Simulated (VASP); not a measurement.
Write the native input for VASP 6.6.1 that does the following.

* Task: single point
* Functional: PBE
* Potentials or basis: VASP PAW PBE potentials, release 64 (Cd, Te)
* Cutoff: 520 eV
* k mesh: 9 × 9 × 6
* Occupations: fermi-dirac, width 0.05 eV
* Spin: no spin polarisation
* Dipole correction: no
* Further INCAR settings: ALGO = Normal; EDIFF = 1e-07; NBANDS = 26

The structure of CdTe lies in POSCAR:

```
CdTe
1.0
    3.0652910000     -3.0946090000      0.0000000000
    3.0652910000      3.0946090000      0.0000000000
    0.0000000000      0.0000000000      5.9688389600
Cd Te
2 2
Direct
    0.2770300000      0.7229700000      0.7500000000
    0.7229700000      0.2770300000      0.2500000000
    0.7661370000      0.2338630000      0.7500000000
    0.2338630000      0.7661370000      0.2500000000
```

This cell differs from its parent crystal: zz strain of -2 %.

The input as run:

INCAR

```
PREC     = Accurate       # precision mode
ENCUT    = 520            # plane-wave cutoff, eV
EDIFF    = 1E-7           # SCF threshold, eV
ISMEAR   = -1             # smearing method
SIGMA    = 0.05           # smearing width, eV
LREAL    = False          # projectors in reciprocal space
LASPH    = True           # aspherical terms in the spheres
NELM     = 80             # most SCF steps
ALGO     = Normal         # electronic algorithm
ISIF     = 2              # what is computed and relaxed
LWAVE    = False          # write WAVECAR
LCHARG   = True           # write CHGCAR
GGA      = PE             # functional
LELF     = True           # ELF
LVHAR    = True         
NBANDS   = 26             # bands
```

KPOINTS

```
Automatic mesh
0
Gamma
  9 9 6
```

Potentials or basis: VASP PAW PBE potentials, release 64 (Cd, Te).

Launch:

```console
$ cat potpaw_PBE.64/Cd/POTCAR potpaw_PBE.64/Te/POTCAR > POTCAR
$ mpirun -np 1 vasp_std > vasp.out
```

Results of the run:

| Item | Value |
| --- | --- |
| Pressure | 0.9 GPa |
| Largest force | 0.028 eV/Å |
| Band gap on the k mesh | zero (bands 18 and 19 overlap by 1.16 eV) |

Caveat: the cell differs from its parent crystal (zz strain of -2 %); spin-orbit coupling is left out, which moves the levels of the heavy elements.

It took 110 s on 1 thread of Intel(R) Xeon(R) 6975P-C (Granite Rapids), with other jobs on the host, peak memory 0.39 GiB.
